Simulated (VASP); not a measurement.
## ZrC: single point with r2SCAN+rVV10

The system is ZrC.

```
CELL_PARAMETERS angstrom
0.00000 2.33500 2.33500
2.33500 0.00000 2.33500
2.33500 2.33500 0.00000
ATOMIC_POSITIONS crystal
Zr 0.00000 0.00000 0.00000
C 0.50000 0.50000 0.50000
```

```json
{
 "Program": "VASP 6.6.1",
 "Task": "single point",
 "Functional": "r2SCAN",
 "Dispersion": "rVV10",
 "Potentials or basis": "VASP PAW PBE potentials, release 64 (Zr_sv, C)",
 "Cutoff": "660 eV",
 "k mesh": "6 × 6 × 6",
 "Occupations": "gaussian, width 0.1 eV",
 "Spin": "no spin polarisation",
 "Dipole correction": "no",
 "Further INCAR settings": "ALGO = Normal; EDIFF = 1e-06; NBANDS = 15"
}
```

The pressure is 5.5 GPa. The band gap on the k mesh is zero (bands 8 and 9 overlap by 1.23 eV).

Levels at points of the mesh, in eV from the Fermi level:
```
           k point  band 6  band 7  band 8  band 9  band 10  band 11
(0.00, 0.00, 0.00)    1.03    1.03    1.03    1.41     1.41     1.41
(0.50, 0.00, 0.00)   -5.46   -3.08   -3.08    5.02     5.02     5.95
(0.50, 0.50, 0.00)   -2.08   -1.62    0.13    0.13     4.84     6.23
```

Wall time 75 s on 1 thread of Intel Xeon 8481C (shared host), peak memory 0.26 GiB.

Caveat: the k points lie up to 0.39 Å⁻¹ apart, too coarse for converged energies and pressures of a metal; the PAW data sets were made with another functional, which shifts forces and pressure a little.
